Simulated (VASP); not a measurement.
Write the native input for VASP 6.6.1 that does the following.

```
Task                   : single point
Functional             : LDA
Potentials or basis    : VASP PAW LDA potentials, release 64 (Ag)
Cutoff                 : 400 eV
k mesh                 : 2 × 2 × 2
Occupations            : gaussian, width 0.05 eV
Spin                   : no spin polarisation
Dipole correction      : no
Further INCAR settings : ALGO = Normal; EDIFF = 1e-06; NBANDS = 48
```

The structure of Ag lies in POSCAR:

```
Ag
1.0
   -3.3113080000      3.3113080000      3.3113080000
    3.3113080000     -3.3113080000      3.3113080000
    3.3113080000      3.3113080000     -3.3113080000
Ag
7
Direct
   -0.0286697885     -0.0573395770     -0.0286697885
   -0.0162748376      0.4622481509      0.0156237354
    0.0421105497      0.5440090442      0.5583163813
    0.5348474077      0.0696948155      0.0348474077
    0.4875654877     -0.0248690246      0.4875654877
    0.5018984945      0.5440090442     -0.0143073372
    0.4785229885      0.4622481509      0.4466244155
```

One way to write it, as run:

INCAR

```
SYSTEM = Ag
PREC = Accurate
ENCUT = 400
EDIFF = 1E-6
ISMEAR = 0
SIGMA = 0.05
LREAL = .False.
LASPH = .True.
NELM = 120
ALGO = Normal
ISIF = 2
LWAVE = .False.
LCHARG = .False.
GGA = CA
NBANDS = 48
GGA_COMPAT = .False.
```

KPOINTS

```
regular mesh
0
Gamma
  2 2 2
  0 0 0
```

Potentials or basis: VASP PAW LDA potentials, release 64 (Ag).

Command:

```sh
$ cat potpaw_LDA.64/Ag/POTCAR > POTCAR
$ mpirun -np 1 vasp_std > vasp.out
```

Results of the run:

- Pressure: -11.5 GPa
- Largest force: 0.020 eV/Å
- Band gap on the k mesh: zero (an odd number of electrons rules out a gap without spin polarisation)

Caveat: the k points lie up to 0.67 Å⁻¹ apart, too coarse for converged energies and pressures of a metal.

Run time: 32 s on 1 thread of Intel Xeon 8481C, on a shared host, peak memory 0.19 GiB.
